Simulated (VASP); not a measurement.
# CuCl (R3m) in VASP: a series of runs

Aim: see how the results for CuCl move with the level of theory and the settings. Levels: PBE, RPBE. Tasks: single point.

Program: VASP 6.6.1. These are calculated values, not measurements. Logs are shortened: lines on timing, memory, paths and dates and some standing lists are left out, and cuts for length are marked.

## (1) The cell of the first run

Symmetry: R3m, No. 160, trigonal system. Conventional cell: a = 3.811 Å, b = 3.811 Å, c = 9.163 Å, α = 90.00°, β = 90.00°, γ = 120.00°. Cu (site symmetry 3m) has 4 Cl at 2.31 to 2.34 Å within 3.1 Å. Within 3.1 Å of Cl (site symmetry 3m) lie 4 Cu at 2.31 to 2.34 Å.

## (2) Single point, PBE

INCAR reads:

```
SYSTEM = CuCl
PREC = Accurate
ENCUT = 600
EDIFF = 1E-6
ISMEAR = 0
SIGMA = 0.1
LREAL = .FALSE.
LASPH = .TRUE.
NELM = 120
ALGO = Normal
ISIF = 2
LWAVE = .FALSE.
LCHARG = .FALSE.
GGA = PE
NELECT = 19.0
NBANDS = 16
GGA_COMPAT = .FALSE.
```

KPOINTS reads:

```
regular mesh
0
G
  2 2 2
  0 0 0
```

POSCAR reads:

```
CuCl
1.0
    1.9052976451      1.1000241083      3.0543332198
   -1.9052976451      1.1000241083      3.0543332198
    0.0000000000     -2.2000482165      3.0543332198
Cu Cl
1 1
Direct
    0.2933060300      0.8883060300      0.0363060300
    1.0376926400      1.6326926400      0.7806926400
```

Potentials or basis: VASP PAW PBE potentials, release 64 (Cu, Cl).

Command:

```
cat potpaw_PBE.64/Cu/POTCAR potpaw_PBE.64/Cl/POTCAR > POTCAR
mpirun -np 1 vasp_std > vasp.out
```

OUTCAR:

```text
SYSTEM = CuCl
   PREC = Accurate
   ENCUT = 600
   EDIFF = 1E-6
   ISMEAR = 0
   LREAL = .FALSE.
   LASPH = .TRUE.
   NELM = 120
   ISIF = 2
   GGA = PE
   NELECT = 19.0

 ion  position               nearest neighbor table
   1  0.293  0.888  0.036-   2 2.31   2 2.31   2 2.31   2 2.34
   2  0.038  0.633  0.781-   1 2.31   1 2.31   1 2.31   1 2.34

  LATTYP: Found a trigonal (rhomboedric) cell.
 ALAT       =     3.7641949435
 COS(alpha) =     0.4875972604

  Lattice vectors:

 A1 = (   1.9052976451,   1.1000241083,   3.0543332198)
 A2 = (  -1.9052976451,   1.1000241083,   3.0543332198)
 A3 = (   0.0000000000,  -2.2000482165,   3.0543332198)

Analysis of symmetry for initial positions (statically):
=====================================================================
 Subroutine PRICEL returns:
 Original cell was already a primitive cell.

 Routine SETGRP: Setting up the symmetry group for a
 trigonal (rhombohedral) supercell.

 Subroutine GETGRP returns: Found  6 space group operations
 (whereof  1 operations were pure point group operations)
 out of a pool of 12 trial point group operations.

The static configuration has the point symmetry C_1 .
 The point group associated with its full space group is C_3v.

Analysis of symmetry for dynamics (positions and initial velocities):
=====================================================================
 Subroutine PRICEL returns:
 Original cell was already a primitive cell.

 Routine SETGRP: Setting up the symmetry group for a
 trigonal (rhombohedral) supercell.

 Subroutine GETGRP returns: Found  6 space group operations
 (whereof  1 operations were pure point group operations)
 out of a pool of 12 trial point group operations.

The dynamic configuration has the point symmetry C_1 .
 The point group associated with its full space group is C_3v.

 Subroutine INISYM returns: Found  6 space group operations
 (whereof  1 operations are pure point group operations),
 and found     1 'primitive' translations

----------------------------------------------------------------------------------------

                                     Primitive cell

  volume of cell :      38.4090

  direct lattice vectors                    reciprocal lattice vectors
     1.905297645  1.100024108  3.054333220     0.262426189  0.151511831  0.109134567
[... 63 lines left out ...]
   ENCUT  =  600.0 eV  44.10 Ry    6.64 a.u.   7.52  7.52  7.52*2*pi/ulx,y,z
   NELM   =    120;   NELMIN=  2; NELMDL= -5     # of ELM steps
   EDIFF  = 0.1E-05   stopping-criterion for ELM
   LREAL  =      F    real-space projection
   EDIFFG = 0.1E-04   stopping-criterion for IOM
   NSW    =      0    number of steps for IOM
   IBRION =     -1    ionic relax: 0-MD 1-quasi-New 2-CG
   NFREE  =      0    steps in history (QN), initial steepest desc. (CG)
   ISIF   =      2    stress and relaxation
   ISYM   =      2    0-nonsym 1-usesym 2-fastsym
   POTIM  = 0.5000    time-step for ionic-motion
   TEBEG  =    0.0;   TEEND  =   0.0 temperature during run
   PSTRESS=    0.0 pullay stress
   NELECT =      19.0000    total number of electrons
   NUPDOWN=      -1.0000    fix difference up-down
   EMIN   =  10.00;   EMAX   =-10.00  energy-range for DOS
   EFERMI =   0.00;   METHOD = LEGACY
   ISMEAR =     0;   SIGMA  =   0.10  broadening in eV -4-tet -1-fermi 0-gaus
   EFERMI_NEDOS =   21; number of points for ismear=-14 and -15
   IALGO  =     38    algorithm
   IMIX   =      4    mixing-type and parameters
     AMIX     =   0.40;   BMIX     =  1.00
     AMIX_MAG =   1.60;   BMIX_MAG =  1.00
  volume/ion in A,a.u.               =      19.20       129.60
  Fermi-wavevector in a.u.,A,eV,Ry     =   1.294738  2.446700 22.808068  1.676346
  Thomas-Fermi vector in A             =   2.426302
   LORBIT       =      0    0 simple, 1 ext, 2 COOP (PROOUT), +10 PAW based schemes
   GGA     = PE    functional components
   LHFCALC =     F    Hartree Fock is set to
   AEXX    =    0.0000 exact exchange contribution
   IVDW    =     0    specifies the selected vdW correction
   LEPSILON=     F    determine dielectric tensor
   LRPA    =     F    only Hartree local field effects (RPA)
 non-spin polarized calculation
 Gauss-broadening in eV      SIGMA  =   0.10
  energy-cutoff  :      600.00
  volume of cell :       38.41
 maximum number of plane-waves:      1284
   NGX = 15   NGY = 15   NGZ = 15

 number of electron      18.9999997 magnetization

 Free energy of the ion-electron system (eV)
  ---------------------------------------------------
  ext. energy  EPLUGINS =         0.00000000
  ---------------------------------------------------
  free energy    TOTEN  =         0.42598190 eV

  energy without entropy =        0.44560073  energy(sigma->0) =        0.43579132

 E-fermi :   6.6618     XC(G=0): -10.2518

 val. band max:        6.6310573489   @ k =   0.5000  -0.0000  -0.0000
 cond. band min:       6.8993194434   @ k =   0.5000   0.5000  -0.0000
 fundamental gap:      0.2682620946
 Fermi energy:         6.6618226424

 k-point     1 :       0.0000    0.0000    0.0000
  band No.  band energies     occupation
      1     -13.0159      2.00000
      2      -1.0285      2.00000
      3      -1.0285      2.00000
      4      -0.8714      2.00000
      5       2.2522      2.00000
      6       2.2522      2.00000
[... 53 lines left out ...]
      3      -1.0314      2.00000
      4      -1.0314      2.00000
      5       2.3408      2.00000
      6       2.3408      2.00000
[... 8 lines left out ...]
     15      17.0784      0.00000
     16      17.0784      0.00000

------------------------ aborting loop because EDIFF is reached ----------------------------------------

  FORCE on cell =-STRESS in cart. coord.  units (eV):
  Direction    XX          YY          ZZ          XY          YZ          ZX
  --------------------------------------------------------------------------------------
  -------------------------------------------------------------------------------------
  Total       13.3310282     13.3310282     12.7768491     -0.0000000      0.0000000      0.0000000
  in kB      556.0854486    556.0854485    532.9686294     -0.0000000      0.0000000      0.0000000
  external PRESSURE =     548.3798422 kB  Pullay stress =       0.0000000 kB

 VOLUME and BASIS-vectors are now :
 -----------------------------------------------------------------------------
  energy-cutoff  :      600.00
  volume of cell :       38.41
      direct lattice vectors                 reciprocal lattice vectors
     1.905297645  1.100024108  3.054333220     0.262426189  0.151511831  0.109134567
    -1.905297645  1.100024108  3.054333220    -0.262426189  0.151511831  0.109134567
     0.000000000 -2.200048216  3.054333220     0.000000000 -0.303023662  0.109134567

 POSITION                                       TOTAL-FORCE (eV/Angst)
 -----------------------------------------------------------------------------------
     -1.13365      1.21993      3.71993         0.000000     -0.000000     -0.003898
     -1.13365     -0.98012      4.43208         0.000000      0.000000      0.003898
 -----------------------------------------------------------------------------------
    total drift:                               -0.000069     -0.000025     -0.000125

  FREE ENERGIE OF THE ION-ELECTRON SYSTEM (eV)
  ---------------------------------------------------
  free  energy   TOTEN  =         0.4259819040 eV

  energy  without entropy=        0.4456007338  energy(sigma->0) =        0.43579132
```

stdout:

```text
POSCAR found type information on POSCAR CuCl
 POSCAR found :  2 types and       2 ions
 scaLAPACK will be used
 LDA part: xc-table for (Slater+PW92), standard interpolation
 POSCAR, INCAR and KPOINTS ok, starting setup
 FFT: planning ... GRIDC
 FFT: planning ... GRID_SOFT
 FFT: planning ... GRID
 WAVECAR not read
 entering main loop
 the old and the new charge density differ
 old charge density:    18.00000 new   19.00000
    0.270E+01
```

It took 14 s on 1 thread of Intel Xeon 8259CL, shared host; peak memory 0.16 GiB.

Results:

- Free energy: 0.4260 eV
- Largest force: 0.004 eV/Å

Forces in eV/Å, atoms in the order of the input:
```
Cu   0.000  0.000 -0.004
Cl   0.000  0.000  0.004
```

Caveat: the k points lie up to 1.01 Å⁻¹ apart; the cell carries a net charge on a neutralising background, which shifts energy and pressure; the cell is charged against a uniform background, so pressure and absolute levels hang on convention; an odd number of electrons without spin polarisation forces a metal; a magnetic or distorted state may lie lower; semilocal functionals often make such compounds metallic where correlation or magnetic order opens a gap, which also shifts bond lengths.

## (3) Single point, PBE

INCAR, as its differences from that of step 2:

```diff
@@ -14,3 +14,2 @@
 GGA = PE
-NELECT = 19.0
 NBANDS = 16
```

KPOINTS reads:

```
Automatic mesh
0
G
  3 3 3
  0 0 0
```

POSCAR reads:

```
CuCl
1.0
    1.9052976451      1.1000241083      3.0543332198
   -1.9052976451      1.1000241083      3.0543332198
    0.0000000000     -2.2000482165      3.0543332198
Cu Cl
1 1
Direct
    0.0113060300      0.0113060300      0.0113060300
    0.7556926400      0.7556926400      0.7556926400
```

Potentials or basis: VASP PAW PBE potentials, release 64 (Cu, Cl).

Command:

```
cat potpaw_PBE.64/Cu/POTCAR potpaw_PBE.64/Cl/POTCAR > POTCAR
mpirun -np 1 vasp_std > vasp.out
```

OUTCAR:

```text
SYSTEM = CuCl
   PREC = Accurate
   ENCUT = 600
   EDIFF = 1E-6
   ISMEAR = 0
   LREAL = .FALSE.
   LASPH = .TRUE.
   NELM = 120
   ISIF = 2
   GGA = PE

 ion  position               nearest neighbor table
   1  0.011  0.011  0.011-   2 2.31   2 2.31   2 2.31   2 2.34
   2  0.756  0.756  0.756-   1 2.31   1 2.31   1 2.31   1 2.34

  LATTYP: Found a trigonal (rhomboedric) cell.
 ALAT       =     3.7641949435
 COS(alpha) =     0.4875972604

  Lattice vectors:

 A1 = (   1.9052976451,   1.1000241083,   3.0543332198)
 A2 = (  -1.9052976451,   1.1000241083,   3.0543332198)
 A3 = (   0.0000000000,  -2.2000482165,   3.0543332198)

Analysis of symmetry for initial positions (statically):
=====================================================================
 Subroutine PRICEL returns:
 Original cell was already a primitive cell.

 Routine SETGRP: Setting up the symmetry group for a
 trigonal (rhombohedral) supercell.

 Subroutine GETGRP returns: Found  6 space group operations
 (whereof  6 operations were pure point group operations)
 out of a pool of 12 trial point group operations.

The static configuration has the point symmetry C_3v.

Analysis of symmetry for dynamics (positions and initial velocities):
=====================================================================
 Subroutine PRICEL returns:
 Original cell was already a primitive cell.

 Routine SETGRP: Setting up the symmetry group for a
 trigonal (rhombohedral) supercell.

 Subroutine GETGRP returns: Found  6 space group operations
 (whereof  6 operations were pure point group operations)
 out of a pool of 12 trial point group operations.

The dynamic configuration has the point symmetry C_3v.

 Subroutine INISYM returns: Found  6 space group operations
 (whereof  6 operations are pure point group operations),
 and found     1 'primitive' translations

----------------------------------------------------------------------------------------

[... 92 lines left out ...]
     AMIX     =   0.40;   BMIX     =  1.00
     AMIX_MAG =   1.60;   BMIX_MAG =  1.00
  volume/ion in A,a.u.               =      19.20       129.60
  Fermi-wavevector in a.u.,A,eV,Ry     =   1.271612  2.402999 22.000596  1.616998
  Thomas-Fermi vector in A             =   2.404536
   LORBIT       =      0    0 simple, 1 ext, 2 COOP (PROOUT), +10 PAW based schemes
   GGA     = PE    functional components
   LHFCALC =     F    Hartree Fock is set to
   AEXX    =    0.0000 exact exchange contribution
   IVDW    =     0    specifies the selected vdW correction
   LEPSILON=     F    determine dielectric tensor
   LRPA    =     F    only Hartree local field effects (RPA)
 non-spin polarized calculation
 Gauss-broadening in eV      SIGMA  =   0.10
  energy-cutoff  :      600.00
  volume of cell :       38.41
 maximum number of plane-waves:      1290
 NGX is ok and might be reduce to    30
   NGX = 15   NGY = 15   NGZ = 15

 number of electron      17.9999994 magnetization

 Free energy of the ion-electron system (eV)
  ---------------------------------------------------
  ext. energy  EPLUGINS =         0.00000000
  ---------------------------------------------------
  free energy    TOTEN  =        -6.25295309 eV

  energy without entropy =       -6.25295181  energy(sigma->0) =       -6.25295245

 E-fermi :   4.5438     XC(G=0):  -9.5486

 val. band max:        4.2476275784   @ k =   0.0000   0.0000   0.0000
 cond. band min:       4.8286649115   @ k =   0.0000   0.0000   0.0000
 fundamental gap:      0.5810373331
 Fermi energy:         4.5438325648

 k-point     1 :       0.0000    0.0000    0.0000
  band No.  band energies     occupation
      1     -12.9470      2.00000
      2      -0.8856      2.00000
      3      -0.8856      2.00000
      4      -0.7240      2.00000
      5       2.6346      2.00000
      6       2.6346      2.00000
[... 91 lines left out ...]
      3      -1.7007      2.00000
      4      -0.9060      2.00000
      5       2.4397      2.00000
      6       2.6549      2.00000
[... 8 lines left out ...]
     15      15.9720      0.00000
     16      19.8746      0.00000

------------------------ aborting loop because EDIFF is reached ----------------------------------------

  FORCE on cell =-STRESS in cart. coord.  units (eV):
  Direction    XX          YY          ZZ          XY          YZ          ZX
  --------------------------------------------------------------------------------------
  -------------------------------------------------------------------------------------
  Total        0.6632395      0.6632395      0.7441606      0.0000000      0.0000000     -0.0000000
  in kB       27.6661220     27.6661220     31.0416332      0.0000000      0.0000000     -0.0000000
  external PRESSURE =      28.7912924 kB  Pullay stress =       0.0000000 kB

 VOLUME and BASIS-vectors are now :
 -----------------------------------------------------------------------------
  energy-cutoff  :      600.00
  volume of cell :       38.41
      direct lattice vectors                 reciprocal lattice vectors
     1.905297645  1.100024108  3.054333220     0.262426189  0.151511831  0.109134567
    -1.905297645  1.100024108  3.054333220    -0.262426189  0.151511831  0.109134567
     0.000000000 -2.200048216  3.054333220     0.000000000 -0.303023662  0.109134567

 POSITION                                       TOTAL-FORCE (eV/Angst)
 -----------------------------------------------------------------------------------
      0.00000      0.00000      0.10360         0.000000     -0.000000     -0.011656
      0.00000      0.00000      6.92441         0.000000      0.000000      0.011656
 -----------------------------------------------------------------------------------
    total drift:                                0.000000     -0.000000     -0.000086

  FREE ENERGIE OF THE ION-ELECTRON SYSTEM (eV)
  ---------------------------------------------------
  free  energy   TOTEN  =        -6.2529530852 eV

  energy  without entropy=       -6.2529518099  energy(sigma->0) =       -6.25295245
```

stdout:

```text
POSCAR found type information on POSCAR CuCl
 POSCAR found :  2 types and       2 ions
 scaLAPACK will be used
 LDA part: xc-table for (Slater+PW92), standard interpolation
 POSCAR, INCAR and KPOINTS ok, starting setup
 FFT: planning ... GRIDC
 FFT: planning ... GRID_SOFT
 FFT: planning ... GRID
 WAVECAR not read
 entering main loop
```

Run time: 17 s. Hardware: 1 thread of Intel Xeon 8259CL, shared host; peak memory 0.16 GiB.

Results:

| Item | Value |
| --- | --- |
| Free energy | -6.2530 eV |
| Pressure | 2.9 GPa |
| Largest force | 0.012 eV/Å |
| Band gap on the k mesh | 0.58 eV, direct |

Forces in eV/Å, atoms in the order of the input:
```
Cu   0.000  0.000 -0.012
Cl   0.000  0.000  0.012
```

Stress tensor (GPa, compression positive):
```
2.77 0.00 0.00
0.00 2.77 0.00
0.00 0.00 3.10
```

Caveat: the k points lie up to 0.67 Å⁻¹ apart. Expect the measured gap to be larger: semilocal functionals such as PBE lack the derivative discontinuity.

## (4) Single point, RPBE

INCAR reads:

```
PREC = Accurate
ENCUT = 600
EDIFF = 1E-6
ISMEAR = 0
SIGMA = 0.1
LREAL = False
LASPH = True
NELM = 120
ALGO = Normal
ISIF = 2
LWAVE = False
LCHARG = False
GGA = RP
NBANDS = 16
GGA_COMPAT = False
```

KPOINTS reads:

```
regular mesh
0
Gamma
  3 3 3
```

POSCAR is that of step 3.

Command:

```
cat potpaw_PBE.64/Cu/POTCAR potpaw_PBE.64/Cl/POTCAR > POTCAR
mpirun -np 1 vasp_std > vasp.out
```

Wall time 17 s (1 thread of Intel Xeon 8259CL, shared host); peak memory 0.16 GiB.

Results (log left out):

* Free energy: -5.5254 eV
* Pressure: 5.8 GPa
* Largest force: 0.013 eV/Å
* Band gap on the k mesh: 0.72 eV, direct

Forces in eV/Å, atoms in the order of the input:
```
Cu   0.000  0.000 -0.013
Cl   0.000  0.000  0.013
```

Stress tensor (GPa, compression positive):
```
5.77 0.00 0.00
0.00 5.77 0.00
0.00 0.00 5.98
```

Levels at points of the mesh, in eV from the valence-band top:
| k point | band 6 | band 7 | band 8 | band 9 | band 10 | band 11 | band 12 | band 13 |
| --- | --- | --- | --- | --- | --- | --- | --- | --- |
| (0.00, 0.00, 0.00) | -1.59 | -0.07 | 0.00 | 0.00 | 0.72 | 6.66 | 6.66 | 6.94 |

Caveat: the k points lie up to 0.67 Å⁻¹ apart; the PAW data sets were made with another functional, which shifts forces and pressure a little. A hybrid or GW would open this gap; RPBE tends to underestimate it.

## (5) Single point, PBE

INCAR reads:

```
ALGO = Normal ; EDIFF = 1E-6
ENCUT = 600 ; GGA = PE
GGA_COMPAT = False ; ISIF = 2
ISMEAR = 0 ; LASPH = True
LCHARG = False ; LREAL = False
LWAVE = False ; NBANDS = 16
NELM = 120 ; PREC = Accurate
SIGMA = 0.1
```

KPOINTS reads:

```
k-points
0
Gamma
  3 3 3
```

POSCAR is that of step 4.

Command:

```
cat potpaw_PBE.64/Cu/POTCAR potpaw_PBE.64/Cl/POTCAR > POTCAR
mpirun -np 1 vasp_std > vasp.out
```

Run time: 16 s. Hardware: 1 thread of Intel Xeon 8259CL, shared host; peak memory 0.16 GiB.

It converged, with:

| Property | Result |
| --- | --- |
| Free energy | -6.2530 eV |
| Pressure | 2.9 GPa |
| Largest force | 0.012 eV/Å |
| Band gap on the k mesh | 0.58 eV, direct |

Forces on the atoms (eV/Å):
```
Cu   0.000  0.000 -0.012
Cl   0.000  0.000  0.012
```

Stress tensor (GPa, compression positive):
```
2.77 0.00 0.00
0.00 2.77 0.00
0.00 0.00 3.10
```

Levels at points of the mesh, in eV from the valence-band top:
| k point | band 6 | band 7 | band 8 | band 9 | band 10 | band 11 | band 12 | band 13 |
| --- | --- | --- | --- | --- | --- | --- | --- | --- |
| (0.00, 0.00, 0.00) | -1.61 | -0.07 | 0.00 | 0.00 | 0.58 | 6.63 | 6.63 | 6.92 |

Caveat: the k points lie up to 0.67 Å⁻¹ apart.
